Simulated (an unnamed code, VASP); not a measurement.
# One calculation of SiC, two programs

File INCAR:

```
SYSTEM = SiC
ALGO = Normal
EDIFF = 1E-6
EDIFFG = -0.002
ENCUT = 520
GGA = PS
IBRION = 2
ISIF = 2
ISMEAR = 0
LASPH = .TRUE.
LCHARG = .FALSE.
LREAL = .FALSE.
LWAVE = .FALSE.
NELM = 60
NSW = 50
PREC = Accurate
SIGMA = 0.01
```

File KPOINTS:

```
k-points
0
G
  8 8 6
  0 0 0
```

Contents of POSCAR:

```
SiC
1.0
    3.0757714184     -0.0076894286     -0.0076894286
   -1.5445449497      2.6675408989     -0.0028145262
   -0.0126188426     -0.0126188426      5.0475370447
Si C
2 2
Direct
    0.3333333333      0.6666666667      0.0045933970
    0.6666666667      0.3333333333      0.5045933970
    0.3333333333      0.6666666667      0.3804066030
    0.6666666667      0.3333333333      0.8804066030
```

Input for the unnamed code:

```yaml
crystal:
  lattice:
    - [3.07577141845, -0.00768942855, -0.00768942855]
    - [-1.54454494969, 2.66754089888, -0.00281452619]
    - [-0.01261884261, -0.01261884261, 5.04753704469]
  atoms:
    - { symbol: Si, position: [0.333333333333, 0.666666666667, 0.004593397005] }
    - { symbol: Si, position: [0.666666666667, 0.333333333333, 0.504593397005] }
    - { symbol: C, position: [0.333333333333, 0.666666666667, 0.380406602995] }
    - { symbol: C, position: [0.666666666667, 0.333333333333, 0.880406602995] }
kpoints:
  mp_grid: { grid: [8, 8, 6] }
scf:
  occupations: { method: fixed }
  convergence: { dr2_threshold: 1.0e-10 }
hamiltonian:
  xc: pbesol
  pseudopotentials: { kind: all_electron, lapw: { basis_error: 0.0005 } }
output:
  forces: true
  stress: true
  eigenstates:
    kpoints:
      - [0.0, 0.0, 0.0]
      - [-0.666666667, 0.333333333, 0.0]
      - [0.5, -0.5, 0.0]
      - [0.0, 0.5, 0.0]
      - [0.5, 0.0, 0.0]
      - [0.0, 0.0, -0.5]
      - [-0.5, 0.0, -0.5]
      - [-0.5, 0.5, -0.5]
      - [0.0, -0.5, -0.5]
relax:
  f_tol: 0.002
  max_steps: 30
```

Change from the starting cell: equal xy, yz and zx engineering shears of -0.5 %.

Alike in both runs: task relaxation of the atoms; functional PBEsol; k mesh 8 × 8 × 6; no spin polarisation.

```csv
,VASP,unnamed code
version,VASP 6.6.1,unnamed code
potentials or method,"VASP PAW PBE potentials, release 64 (Si, C), cutoff 520 eV","all-electron LAPW, scalar-relativistic"
occupations,"gaussian, width 0.01 eV",fixed
```

```tsv
	VASP	unnamed code	unnamed code less VASP
gap on the k mesh at the Fermi level, each at its own relaxed structure (eV)	2.34	2.35	+0.011
```

VASP's potentials were made for PBE, not for PBEsol. The unnamed code ran all-electron here, and VASP with PAW potentials.

Time and hardware:

|  | unnamed code | VASP |
| --- | --- | --- |
| wall time | 204 s | not given |
| run on | 2 threads | 1 core |
| processor | Arm Neoverse V1 | Intel Xeon Platinum 8259CL (Skylake/Cascade Lake) |
| launch command | `dft run input.yaml --threads 2 --pin off --max-ram 6144MiB --backend cpu --events-out ev --progress --plain --runs-dir out` | `mpirun -np 1 vasp_std > vasp.out` |

Each run was timed once on a host shared with other jobs, which can slow it. The unnamed code's time covers its whole relaxation, of 4 steps. The unnamed code was a development build.
